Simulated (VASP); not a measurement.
Input of a VASP 6.6.1 run:

The input INCAR:

```
  PREC = Accurate
  ENCUT = 600
  EDIFF = 1E-7
  ISMEAR = 0
  SIGMA = 0.02
  LREAL = False
  LASPH = True
  NELM = 120
  ALGO = Normal
  ISIF = 3
  LWAVE = False
  LCHARG = False
  GGA = PE
  IVDW = 12
  IBRION = 2
  NSW = 100
  EDIFFG = -0.002
  GGA_COMPAT = False
  NELMIN = 4
```

KPOINTS

```
Automatic mesh
0
Gamma
  12 12 4
```

Contents of POSCAR:

```
BN
1.0
    2.4982400000      0.0000000000      0.0000000000
   -1.2491200000      2.1635393048      0.0000000000
    0.0000000000      0.0000000000      6.6357000000
B N
2 2
Direct
    0.3333333333      0.6666666667      0.2500000000
    0.6666666667      0.3333333333      0.7500000000
    0.3333333333      0.6666666667      0.7500000000
    0.6666666667      0.3333333333      0.2500000000
```

Potentials or basis: VASP PAW PBE potentials, release 64 (B, N).

The run is started by

```sh
$ cat potpaw_PBE.64/B/POTCAR potpaw_PBE.64/N/POTCAR > POTCAR
$ mpirun -np 1 vasp_std > vasp.out
```

(1) Predict the dispersion energy per atom.

(2) What does it give for the relaxed volume?

(3) Estimate the space group after relaxing (to 0.1 Å).

Answers

(1) -0.143 eV.

(2) 8.92 Å³/atom.

(3) P6_3/mmc (No. 194).

Run time: the PBE+D3(BJ) cell relaxation behind this (4 atoms in its input) took 2.1 min of wall time on one MPI rank of Intel Xeon 8481C. The host was shared, so the time is rough.
